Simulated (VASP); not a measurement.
Input of a VASP 6.6.1 run:

File INCAR:

```
SYSTEM = MgI2
  ALGO = Normal
  DIPOL = 0.5 0.5 0.294
  EDIFF = 1E-6
  ENCUT = 520
  GGA = PE
  GGA_COMPAT = .False.
  IDIPOL = 3
  ISIF = 2
  ISMEAR = 0
  LASPH = .True.
  LCHARG = .False.
  LDIPOL = .True.
  LREAL = .False.
  LWAVE = .False.
  NBANDS = 15
  NELM = 120
  NELMDL = -8
  PREC = Accurate
  SIGMA = 0.1
```

Contents of KPOINTS:

```
k-points
0
Gamma
  4 4 1
  0 0 0
```

Contents of POSCAR:

```
MgI2
1.0
    5.6028938704      0.0000000000      0.0000000000
    0.0000000000      5.6028938704      0.0000000000
    0.0000000000      0.0000000000     23.8000000000
Mg I
1 2
Direct
    0.0000000000      0.0000000000      0.2941176471
    0.0000000000      0.5000000000      0.2941176471
    0.5000000000      0.0000000000      0.2941176471
```

Potentials or basis: VASP PAW PBE potentials, release 64 (Mg, I).

Run with:

```console
$ cat potpaw_PBE.64/Mg/POTCAR potpaw_PBE.64/I/POTCAR > POTCAR
$ mpirun -np 1 vasp_std > vasp.out
```

(1) Predict the band gap on the k mesh.

## Answers

(1) 0.53 eV (least direct gap 1.32 eV).

Caveat: semilocal functionals underestimate gaps, and a narrow one can read as zero; spin-orbit coupling is left out, which moves the levels of the heavy elements.

Cost: the PBE single point behind this (3 atoms in its input) took 4.6 min of wall time on one MPI rank of Intel Xeon 8481C. The host was shared with other jobs, which can slow a run.
